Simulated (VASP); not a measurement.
# BaO in VASP: notebook, part 2 of 3

VASP 6.6.1. Earlier steps stand in the parts before.

## Step 4: Electric field gradients, LDA (19.56 Å³/atom)

This run uses another cell than the first one, of 19.56 Å³/atom.

INCAR

```
PREC = Accurate ; ENCUT = 520
EDIFF = 1E-8 ; ISMEAR = -1
SIGMA = 0.02 ; LREAL = F
LASPH = T ; NELM = 120
ALGO = Normal ; ISIF = 2
LWAVE = F ; LCHARG = F
LEFG = T ; NBANDS = 15
GGA_COMPAT = F
```

KPOINTS

```
regular mesh
0
Gamma
  8 8 8
```

POSCAR

```
BaO
1.0
    0.0000000000      2.6943393494      2.6943393494
    2.6943393494      0.0000000000      2.6943393494
    2.6943393494      2.6943393494      0.0000000000
Ba O
1 1
Direct
    0.0000000000      0.0000000000      0.0000000000
    0.5000000000      0.5000000000      0.5000000000
```

Potentials or basis: VASP PAW LDA potentials, release 64 (Ba_sv, O).

The run is started by

```console
$ cat potpaw_LDA.64/Ba_sv/POTCAR potpaw_LDA.64/O/POTCAR > POTCAR
$ mpirun -np 1 vasp_std > vasp.out
```

OUTCAR:

```text
PREC = Accurate
   ENCUT = 520
   EDIFF = 1E-8
   ISMEAR = -1
   LREAL = F
   LASPH = T
   NELM = 120
   ISIF = 2

 ion  position               nearest neighbor table
   1  0.000  0.000  0.000-   2 2.69   2 2.69   2 2.69   2 2.69   2 2.69   2 2.69
   2  0.500  0.500  0.500-   1 2.69   1 2.69   1 2.69   1 2.69   1 2.69   1 2.69

  LATTYP: Found a face centered cubic cell.
 ALAT       =     5.3886786988

  Lattice vectors:

 A1 = (   0.0000000000,   2.6943393494,   2.6943393494)
 A2 = (   2.6943393494,   0.0000000000,   2.6943393494)
 A3 = (   2.6943393494,   2.6943393494,   0.0000000000)

Analysis of symmetry for initial positions (statically):
=====================================================================
 Subroutine PRICEL returns:
 Original cell was already a primitive cell.

 Routine SETGRP: Setting up the symmetry group for a
 face centered cubic supercell.

 Subroutine GETGRP returns: Found 48 space group operations
 (whereof 48 operations were pure point group operations)
 out of a pool of 48 trial point group operations.

The static configuration has the point symmetry O_h .

Analysis of symmetry for dynamics (positions and initial velocities):
=====================================================================
 Subroutine PRICEL returns:
 Original cell was already a primitive cell.

 Routine SETGRP: Setting up the symmetry group for a
 face centered cubic supercell.

 Subroutine GETGRP returns: Found 48 space group operations
 (whereof 48 operations were pure point group operations)
 out of a pool of 48 trial point group operations.

The dynamic configuration has the point symmetry O_h .

 Subroutine INISYM returns: Found 48 space group operations
 (whereof 48 operations are pure point group operations),
 and found     1 'primitive' translations

----------------------------------------------------------------------------------------

                                     Primitive cell

  volume of cell :      39.1189

  direct lattice vectors                    reciprocal lattice vectors
     0.000000000  2.694339349  2.694339349    -0.185574249  0.185574249  0.185574249
     2.694339349  0.000000000  2.694339349     0.185574249 -0.185574249  0.185574249
     2.694339349  2.694339349  0.000000000     0.185574249  0.185574249 -0.185574249

  length of vectors
     3.810371250  3.810371250  3.810371250     0.321424027  0.321424027  0.321424027

  position of ions in fractional coordinates (direct lattice)
     0.000000000  0.000000000  0.000000000
     0.500000000  0.500000000  0.500000000

  ion indices of the primitive-cell ions
   primitive index   ion index
                 1           1
                 2           2

----------------------------------------------------------------------------------------

 KPOINTS: regular mesh

Automatic generation of k-mesh.
 Grid dimensions read from file:
 generate k-points for:    8    8    8

[... 80 lines left out ...]
   IALGO  =     38    algorithm
   IMIX   =      4    mixing-type and parameters
     AMIX     =   0.40;   BMIX     =  1.00
     AMIX_MAG =   1.60;   BMIX_MAG =  1.00
  volume/ion in A,a.u.               =      19.56       131.99
  Fermi-wavevector in a.u.,A,eV,Ry     =   1.215213  2.296420 20.092315  1.476743
  Thomas-Fermi vector in A             =   2.350608
   LORBIT       =      0    0 simple, 1 ext, 2 COOP (PROOUT), +10 PAW based schemes
   GGA     = CA    functional components
   LHFCALC =     F    Hartree Fock is set to
   AEXX    =    0.0000 exact exchange contribution
   IVDW    =     0    specifies the selected vdW correction
   LEPSILON=     F    determine dielectric tensor
   LRPA    =     F    only Hartree local field effects (RPA)
 non-spin polarized calculation
  energy-cutoff  :      520.00
  volume of cell :       39.12
 maximum number of plane-waves:      1067
   NGX = 15   NGY = 15   NGZ = 15

 number of electron      16.0000000 magnetization

 Free energy of the ion-electron system (eV)
  ---------------------------------------------------
  ext. energy  EPLUGINS =         0.00000000
  ---------------------------------------------------
  free energy    TOTEN  =       -13.08061229 eV

  energy without entropy =      -13.08061229  energy(sigma->0) =      -13.08061229

 E-fermi :   2.5864     XC(G=0): -10.4477

 val. band max:        2.1756832260   @ k =   0.5000   0.5000   0.0000
 cond. band min:       3.6595403092   @ k =   0.5000   0.5000   0.0000
 fundamental gap:      1.4838570832
 Fermi energy:         2.5864032800

 k-point     1 :       0.0000    0.0000    0.0000
  band No.  band energies     occupation
      1     -23.6546      2.00000
      2     -12.7895      2.00000
      3      -7.9774      2.00000
      4      -7.9774      2.00000
      5      -7.9774      2.00000
      6       1.5675      2.00000
      7       1.5675      2.00000
      8       1.5675      2.00000
      9       5.8379      0.00000
     10       6.6798      0.00000
     11       6.6798      0.00000
     12       6.6798      0.00000
     13       9.2125      0.00000
     14       9.2125      0.00000
[... 401 lines left out ...]
      2     -13.6132      2.00000
      3      -8.8079      2.00000
      4      -8.7737      2.00000
      5      -8.0820      2.00000
      6       0.2175      2.00000
      7       0.9971      2.00000
      8       1.0459      2.00000
      9       6.9179      0.00000
     10       7.5602      0.00000
     11      10.2750      0.00000
     12      10.4559      0.00000
     13      12.7966      0.00000
     14      14.3854      0.00000
     15      14.7733      0.00000

 [... further k-points ...]

------------------------ aborting loop because EDIFF is reached ----------------------------------------

  FORCE on cell =-STRESS in cart. coord.  units (eV):
  Direction    XX          YY          ZZ          XY          YZ          ZX
  --------------------------------------------------------------------------------------
  -------------------------------------------------------------------------------------
  Total        1.1777071      1.1777071      1.1777071      0.0000000      0.0000000      0.0000000
  in kB       48.2348569     48.2348569     48.2348569      0.0000000      0.0000000      0.0000000
  external PRESSURE =      48.2348569 kB  Pullay stress =       0.0000000 kB

 VOLUME and BASIS-vectors are now :
 -----------------------------------------------------------------------------
  energy-cutoff  :      520.00
  volume of cell :       39.12
      direct lattice vectors                 reciprocal lattice vectors
     0.000000000  2.694339349  2.694339349    -0.185574249  0.185574249  0.185574249
     2.694339349  0.000000000  2.694339349     0.185574249 -0.185574249  0.185574249
     2.694339349  2.694339349  0.000000000     0.185574249  0.185574249 -0.185574249

 POSITION                                       TOTAL-FORCE (eV/Angst)
 -----------------------------------------------------------------------------------
      0.00000      0.00000      0.00000         0.000000      0.000000      0.000000
      2.69434      2.69434      2.69434        -0.000000     -0.000000     -0.000000
 -----------------------------------------------------------------------------------
    total drift:                                0.000000      0.000000      0.000000

  FREE ENERGIE OF THE ION-ELECTRON SYSTEM (eV)
  ---------------------------------------------------
  free  energy   TOTEN  =       -13.0806122880 eV

  energy  without entropy=      -13.0806122880  energy(sigma->0) =      -13.08061229

 Electric field gradients (V/A^2)
---------------------------------------------------------------------
 ion       V_xx      V_yy      V_zz      V_xy      V_xz      V_yz
---------------------------------------------------------------------
   1       0.000     0.000    -0.000     0.000     0.000     0.000
   2      -0.000     0.000     0.000     0.004     0.004     0.004
---------------------------------------------------------------------

 Electric field gradients after diagonalization (V/A^2)
 (convention: |V_zz| > |V_xx| > |V_yy|)
----------------------------------------------------------------------
 ion       V_xx      V_yy      V_zz     asymmetry (V_yy - V_xx)/ V_zz
----------------------------------------------------------------------
   1      -0.000    -0.000     0.000       0.000
   2      -0.004    -0.004     0.008       0.000
----------------------------------------------------------------------

           NMR quadrupolar parameters

 Cq : quadrupolar parameter    Cq=e*Q*V_zz/h
 eta: asymmetry parameters     (V_yy - V_xx)/ V_zz
 Q  : nuclear electric quadrupole moment in mb (millibarn)
----------------------------------------------------------------------
 ion       Cq(MHz)       eta       Q (mb)
----------------------------------------------------------------------
   1       0.000       0.000       1.000
   2       0.000       0.000       1.000
----------------------------------------------------------------------
```

OSZICAR:

```text
N       E                     dE             d eps       ncg     rms          rms(c)
DAV:   1     0.755799910260E+02    0.75580E+02   -0.78820E+03   870   0.996E+02
DAV:   2    -0.121519634847E+02   -0.87732E+02   -0.78272E+02  1200   0.204E+02
DAV:   3    -0.156561323032E+02   -0.35042E+01   -0.34761E+01  1092   0.414E+01
DAV:   4    -0.156997588025E+02   -0.43626E-01   -0.43622E-01  1033   0.466E+00
DAV:   5    -0.157006796420E+02   -0.92084E-03   -0.92082E-03  1118   0.580E-01    0.987E+00
DAV:   6    -0.133876235793E+02    0.23131E+01   -0.81867E+00   905   0.228E+01    0.665E+00
DAV:   7    -0.131421706195E+02    0.24545E+00   -0.62842E-01   983   0.620E+00    0.254E+00
DAV:   8    -0.130816800063E+02    0.60491E-01   -0.97997E-02  1101   0.289E+00    0.593E-01
DAV:   9    -0.130806010928E+02    0.10789E-02   -0.82959E-03  1010   0.772E-01    0.189E-01
DAV:  10    -0.130806390087E+02   -0.37916E-04   -0.10360E-03  1003   0.266E-01    0.670E-02
DAV:  11    -0.130806185898E+02    0.20419E-04   -0.14355E-04   947   0.111E-01    0.288E-02
DAV:  12    -0.130806123398E+02    0.62499E-05   -0.63572E-06  1038   0.242E-02    0.237E-03
DAV:  13    -0.130806122893E+02    0.50582E-07   -0.43895E-07  1025   0.502E-03    0.129E-03
DAV:  14    -0.130806123096E+02   -0.20329E-07   -0.85315E-08  1052   0.264E-03    0.839E-04
DAV:  15    -0.130806122883E+02    0.21286E-07   -0.27008E-08   952   0.157E-03    0.690E-05
DAV:  16    -0.130806122880E+02    0.29650E-09   -0.13997E-09   498   0.318E-04
   1 F= -.13080612E+02 E0= -.13080612E+02  d E =-.635897E-11
```

It took 22 s on 1 thread of Intel Xeon Platinum 8259CL at 2.50GHz (Skylake/Cascade Lake), shared host; peak memory 0.15 GiB.

What came out:

| Item | Value |
| --- | --- |
| Free energy | -13.0806 eV |
| Pressure | 4.8 GPa |
| Band gap on the k mesh | 1.48 eV |
| Largest electric field gradient by atom | under 0.05 V/Å² on every atom |

Levels at points of the mesh, in eV from the valence-band top:
```csv
k point,band 6,band 7,band 8,band 9,band 10,band 11
"(0.00, 0.00, 0.00)",-0.61,-0.61,-0.61,3.66,4.50,4.50
"(0.50, 0.00, 0.00)",-2.45,-1.94,-1.94,4.87,7.34,7.34
"(0.50, 0.50, 0.00)",-0.30,-0.30,0.00,1.48,6.25,9.26
```

Caveat: the cell stands under pressure; spin-orbit coupling is left out, which moves the levels of the heavy elements. A k mesh can miss the band edges.

[end of part 2 of 3]
